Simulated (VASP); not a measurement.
# Cu (Fm-3m) in VASP: a series of runs

The runs below take Cu through single point, relaxation of cell and atoms, with PBEsol.

Everything below comes from runs of VASP 6.6.1. Logs are shortened: lines on timing, memory, paths and dates and some standing lists are left out, and cuts for length are marked.

## (1) The cell of the first run

Symmetry: Fm-3m, No. 225, cubic system. The conventional cell has a = 3.588 Å, b = 3.588 Å, c = 3.588 Å, α = 90.00°, β = 90.00°, γ = 90.00°. Within 3.3 Å of Cu (site symmetry m-3m) lie 12 Cu at 2.54 Å.

## (2) Single point, PBEsol (11.55 Å³/atom)

INCAR reads:

```
PREC     = Accurate       # precision mode
ENCUT    = 600            # plane-wave cutoff, eV
EDIFF    = 1E-6           # SCF threshold, eV
ISMEAR   = -1             # smearing method
SIGMA    = 0.15           # smearing width, eV
LREAL    = F              # projectors in reciprocal space
LASPH    = T              # aspherical terms in the spheres
NELM     = 120            # most SCF steps
ALGO     = Normal         # electronic algorithm
ISIF     = 2              # what is computed and relaxed
LWAVE    = F              # write WAVECAR
LCHARG   = F              # write CHGCAR
GGA      = PS             # functional
NBANDS   = 12             # bands
GGA_COMPAT= F
```

KPOINTS reads:

```
Automatic mesh
0
Gamma
  20 20 20
```

POSCAR reads:

```
Cu
1.0
    0.0000000000      1.7938978928      1.7938978928
    1.7938978928      0.0000000000      1.7938978928
    1.7938978928      1.7938978928      0.0000000000
Cu
1
Direct
    0.0000000000      0.0000000000      0.0000000000
```

Potentials or basis: VASP PAW PBE potentials, release 64 (Cu).

Started as:

```
cat potpaw_PBE.64/Cu/POTCAR > POTCAR
mpirun -np 1 vasp_std > vasp.out
```

OUTCAR:

```text
PREC = Accurate
   ENCUT = 600
   EDIFF = 1E-6
   ISMEAR = -1
   LREAL = F
   LASPH = T
   NELM = 120
   ISIF = 2
   GGA = PS

 ion  position               nearest neighbor table
   1  0.000  0.000  0.000-

  LATTYP: Found a face centered cubic cell.
 ALAT       =     3.5877957856

  Lattice vectors:

 A1 = (   0.0000000000,   1.7938978928,   1.7938978928)
 A2 = (   1.7938978928,   0.0000000000,   1.7938978928)
 A3 = (   1.7938978928,   1.7938978928,   0.0000000000)

Analysis of symmetry for initial positions (statically):
=====================================================================
 Subroutine PRICEL returns:
 Original cell was already a primitive cell.

 Routine SETGRP: Setting up the symmetry group for a
 face centered cubic supercell.

 Subroutine GETGRP returns: Found 48 space group operations
 (whereof 48 operations were pure point group operations)
 out of a pool of 48 trial point group operations.

The static configuration has the point symmetry O_h .

Analysis of symmetry for dynamics (positions and initial velocities):
=====================================================================
 Subroutine PRICEL returns:
 Original cell was already a primitive cell.

 Routine SETGRP: Setting up the symmetry group for a
 face centered cubic supercell.

 Subroutine GETGRP returns: Found 48 space group operations
 (whereof 48 operations were pure point group operations)
 out of a pool of 48 trial point group operations.

The dynamic configuration has the point symmetry O_h .

 Subroutine INISYM returns: Found 48 space group operations
 (whereof 48 operations are pure point group operations),
 and found     1 'primitive' translations

----------------------------------------------------------------------------------------

                                     Primitive cell

  volume of cell :      11.5458

  direct lattice vectors                    reciprocal lattice vectors
     0.000000000  1.793897893  1.793897893    -0.278722664  0.278722664  0.278722664
     1.793897893  0.000000000  1.793897893     0.278722664 -0.278722664  0.278722664
     1.793897893  1.793897893  0.000000000     0.278722664  0.278722664 -0.278722664

  length of vectors
     2.536954730  2.536954730  2.536954730     0.482761816  0.482761816  0.482761816

  position of ions in fractional coordinates (direct lattice)
     0.000000000  0.000000000  0.000000000

  ion indices of the primitive-cell ions
   primitive index   ion index
                 1           1

----------------------------------------------------------------------------------------

 KPOINTS: Automatic mesh

Automatic generation of k-mesh.
 Grid dimensions read from file:
 generate k-points for:   20   20   20

 Generating k-lattice:

  Cartesian coordinates                     Fractional coordinates (reciprocal lattice)
    -0.013936133  0.013936133  0.013936133     0.050000000  0.000000000  0.000000000
     0.013936133 -0.013936133  0.013936133     0.000000000  0.050000000  0.000000000
     0.013936133  0.013936133 -0.013936133     0.000000000  0.000000000  0.050000000

  Length of vectors
     0.024138091  0.024138091  0.024138091

  Shift w.r.t. Gamma in fractional coordinates (k-lattice)
     0.000000000  0.000000000  0.000000000

 Subroutine IBZKPT returns following result:
 ===========================================

 Found    256 irreducible k-points:

 Following reciprocal coordinates:
            Coordinates               Weight
  0.000000  0.000000  0.000000      1.000000
  0.050000  0.000000  0.000000      8.000000
  0.100000  0.000000  0.000000      8.000000
  0.150000  0.000000  0.000000      8.000000
  0.200000  0.000000  0.000000      8.000000
  0.250000  0.000000  0.000000      8.000000
[... 16 lines left out ...]
 -0.400000  0.050000  0.000000     24.000000
 -0.350000  0.050000  0.000000     24.000000
 [... further k-points ...]
   k-points           NKPTS =    256   k-points in BZ     NKDIM =    256   number of bands    NBANDS=     12
   number of dos      NEDOS =    301   number of ions     NIONS =      1
   total plane-waves  NPLWV =   8000
   dimension x,y,z NGX =    20 NGY =   20 NGZ =   20
   dimension x,y,z NGXF=    40 NGYF=   40 NGZF=   40
   ions per type =               1
   NGX,Y,Z   is equivalent  to a cutoff of  13.11, 13.11, 13.11 a.u.
   NGXF,Y,Z  is equivalent  to a cutoff of  26.21, 26.21, 26.21 a.u.
 SYSTEM =  unknown system
   PREC   = accura    normal or accurate (medium, high low for compatibility)
   ISTART =      0    job   : 0-new  1-cont  2-samecut
   ICHARG =      2    charge: 1-file 2-atom 10-const
   ISPIN  =      1    spin polarized calculation?
   LNONCOLLINEAR =      F non collinear calculations
   LSORBIT =      F    spin-orbit coupling
   LASPH  =      T    aspherical Exc in radial PAW
   ENCUT  =  600.0 eV  44.10 Ry    6.64 a.u.   5.07  5.07  5.07*2*pi/ulx,y,z
   NELM   =    120;   NELMIN=  2; NELMDL= -5     # of ELM steps
   EDIFF  = 0.1E-05   stopping-criterion for ELM
   LREAL  =      F    real-space projection
   EDIFFG = 0.1E-04   stopping-criterion for IOM
   NSW    =      0    number of steps for IOM
   IBRION =     -1    ionic relax: 0-MD 1-quasi-New 2-CG
   NFREE  =      0    steps in history (QN), initial steepest desc. (CG)
   ISIF   =      2    stress and relaxation
   ISYM   =      2    0-nonsym 1-usesym 2-fastsym
   POTIM  = 0.5000    time-step for ionic-motion
   TEBEG  =    0.0;   TEEND  =   0.0 temperature during run
   PSTRESS=    0.0 pullay stress
   NELECT =      11.0000    total number of electrons
   NUPDOWN=      -1.0000    fix difference up-down
   EMIN   =  10.00;   EMAX   =-10.00  energy-range for DOS
   EFERMI =   0.00;   METHOD = LEGACY
   ISMEAR =    -1;   SIGMA  =   0.15  broadening in eV -4-tet -1-fermi 0-gaus
   EFERMI_NEDOS =   21; number of points for ismear=-14 and -15
   IALGO  =     38    algorithm
   IMIX   =      4    mixing-type and parameters
     AMIX     =   0.40;   BMIX     =  1.00
     AMIX_MAG =   1.60;   BMIX_MAG =  1.00
  volume/ion in A,a.u.               =      11.55        77.91
  Fermi-wavevector in a.u.,A,eV,Ry     =   1.610886  3.044132 35.306467  2.594952
  Thomas-Fermi vector in A             =   2.706364
   LORBIT       =      0    0 simple, 1 ext, 2 COOP (PROOUT), +10 PAW based schemes
   GGA     = PS    functional components
   LHFCALC =     F    Hartree Fock is set to
   AEXX    =    0.0000 exact exchange contribution
   IVDW    =     0    specifies the selected vdW correction
   LEPSILON=     F    determine dielectric tensor
   LRPA    =     F    only Hartree local field effects (RPA)
 non-spin polarized calculation
  energy-cutoff  :      600.00
  volume of cell :       11.55
 maximum number of plane-waves:       396
   NGX = 11   NGY = 11   NGZ = 11

 number of electron      11.0000009 magnetization

 Free energy of the ion-electron system (eV)
  ---------------------------------------------------
  ext. energy  EPLUGINS =         0.00000000
  ---------------------------------------------------
  free energy    TOTEN  =        -4.31868042 eV

  energy without entropy =       -4.29706489  energy(sigma->0) =       -4.30787266

 E-fermi :   7.6863     XC(G=0): -13.0411

 val. band max:        7.6401740688   @ k =   0.5000   0.2500   0.1000
 cond. band min:       7.6971801817   @ k =  -0.4500   0.1000   0.0000
 fundamental gap:      0.0570061128
 Fermi energy:         7.6863283986

 k-point     1 :       0.0000    0.0000    0.0000
  band No.  band energies     occupation
      1      -1.8799      2.00000
      2       4.5826      2.00000
      3       4.5826      2.00000
      4       4.5826      2.00000
      5       5.4440      2.00000
      6       5.4440      2.00000
      7      30.4476      0.00000
      8      33.2378      0.00000
      9      33.2378      0.00000
     10      33.2378      0.00000
     11      35.7339      0.00000
     12      35.7339      0.00000

 k-point     2 :       0.0500    0.0000    0.0000
  band No.  band energies     occupation
      1      -1.7872      2.00000
      2       4.5622      2.00000
      3       4.6007      2.00000
      4       4.6007      2.00000
      5       5.4367      2.00000
      6       5.4367      2.00000
      7      29.9709      0.00000
      8      31.9711      0.00000
      9      32.9281      0.00000
     10      32.9281      0.00000
     11      36.1733      0.00000
     12      36.1733      0.00000

 k-point     3 :       0.1000    0.0000    0.0000
  band No.  band energies     occupation
      1      -1.5117      2.00000
      2       4.5056      2.00000
      3       4.6492      2.00000
      4       4.6492      2.00000
      5       5.4202      2.00000
      6       5.4202      2.00000
      7      27.9800      0.00000
      8      31.2555      0.00000
      9      32.3300      0.00000
     10      32.3300      0.00000
     11      37.1260      0.00000
     12      37.1260      0.00000

 k-point     4 :       0.1500    0.0000    0.0000
  band No.  band energies     occupation
      1      -1.0616      2.00000
      2       4.4268      2.00000
      3       4.7093      2.00000
      4       4.7093      2.00000
      5       5.4122      2.00000
      6       5.4122      2.00000
      7      25.3994      0.00000
      8      31.0038      0.00000
      9      31.7332      0.00000
     10      31.7332      0.00000
     11      37.6002      0.00000
     12      38.0306      0.00000

 k-point     5 :       0.2000    0.0000    0.0000
  band No.  band energies     occupation
      1      -0.4546      2.00000
      2       4.3500      2.00000
      3       4.7495      2.00000
      4       4.7495      2.00000
      5       5.4415      2.00000
      6       5.4415      2.00000
      7      22.7993      0.00000
      8      30.7219      0.00000
      9      31.2175      0.00000
     10      31.2175      0.00000
     11      37.5930      0.00000
     12      37.6726      0.00000
[... 228 lines left out ...]
      1       2.5047      2.00000
      2       4.5180      2.00000
      3       4.5825      2.00000
      4       5.6499      2.00000
      5       6.0333      1.99997
      6       6.9766      1.98253
      7      11.6357      0.00000
      8      28.2041      0.00000
      9      29.2774      0.00000
     10      29.4744      0.00000
     11      33.9130      0.00000
     12      34.1214      0.00000

 k-point    22 :      -0.4500    0.0500    0.0000
  band No.  band energies     occupation
      1       2.4875      2.00000
      2       4.5262      2.00000
      3       4.5831      2.00000
      4       5.6283      2.00000
      5       5.9949      1.99997
      6       6.8590      1.99199
      7      11.8695      0.00000
      8      27.9363      0.00000
      9      29.4673      0.00000
     10      29.7790      0.00000
     11      33.5321      0.00000
     12      34.3764      0.00000

 k-point    23 :      -0.4000    0.0500    0.0000
  band No.  band energies     occupation
      1       2.3444      2.00000
      2       4.5595      2.00000
      3       4.6080      2.00000
      4       5.3026      2.00000
      5       5.9023      1.99999
      6       6.3609      1.99971
      7      13.2066      0.00000
      8      27.7549      0.00000
      9      29.6915      0.00000
     10      30.4323      0.00000
     11      33.3519      0.00000
     12      34.7557      0.00000

 k-point    24 :      -0.3500    0.0500    0.0000
  band No.  band energies     occupation
      1       1.9886      2.00000
      2       4.6120      2.00000
      3       4.6538      2.00000
      4       4.7658      2.00000
      5       5.7682      1.99999
      6       6.0564      1.99996
      7      15.0699      0.00000
      8      27.7010      0.00000
      9      30.0891      0.00000
     10      31.1670      0.00000
     11      33.4311      0.00000
     12      35.2121      0.00000

 [... further k-points ...]
[... 5 lines left out ...]
  --------------------------------------------------------------------------------------
  -------------------------------------------------------------------------------------
  Total       -0.1728884     -0.1728884     -0.1728884      0.0000000      0.0000000     -0.0000000
  in kB      -23.9912732    -23.9912732    -23.9912732      0.0000000      0.0000000     -0.0000000
  external PRESSURE =     -23.9912732 kB  Pullay stress =       0.0000000 kB

 VOLUME and BASIS-vectors are now :
 -----------------------------------------------------------------------------
  energy-cutoff  :      600.00
  volume of cell :       11.55
      direct lattice vectors                 reciprocal lattice vectors
     0.000000000  1.793897893  1.793897893    -0.278722664  0.278722664  0.278722664
     1.793897893  0.000000000  1.793897893     0.278722664 -0.278722664  0.278722664
     1.793897893  1.793897893  0.000000000     0.278722664  0.278722664 -0.278722664

 POSITION                                       TOTAL-FORCE (eV/Angst)
 -----------------------------------------------------------------------------------
      0.00000      0.00000      0.00000        -0.000000      0.000000      0.000000
 -----------------------------------------------------------------------------------
    total drift:                                0.000000     -0.000000      0.000000

  FREE ENERGIE OF THE ION-ELECTRON SYSTEM (eV)
  ---------------------------------------------------
  free  energy   TOTEN  =        -4.3186804240 eV

  energy  without entropy=       -4.2970648875  energy(sigma->0) =       -4.30787266
```

It took 24 s on 1 thread of Intel Xeon 8481C, shared host; peak memory 0.15 GiB.

Results:

```
Free energy            : -4.3187 eV
Pressure               : -2.4 GPa
Band gap on the k mesh : zero (an odd number of electrons rules out a gap without spin polarisation)
```

Caveat: the PAW data sets were made with another functional, which shifts forces and pressure a little.

(Part 1 of 2 ends here.)

The gap in the log of VASP goes by the Fermi energy; the results here count the filled bands.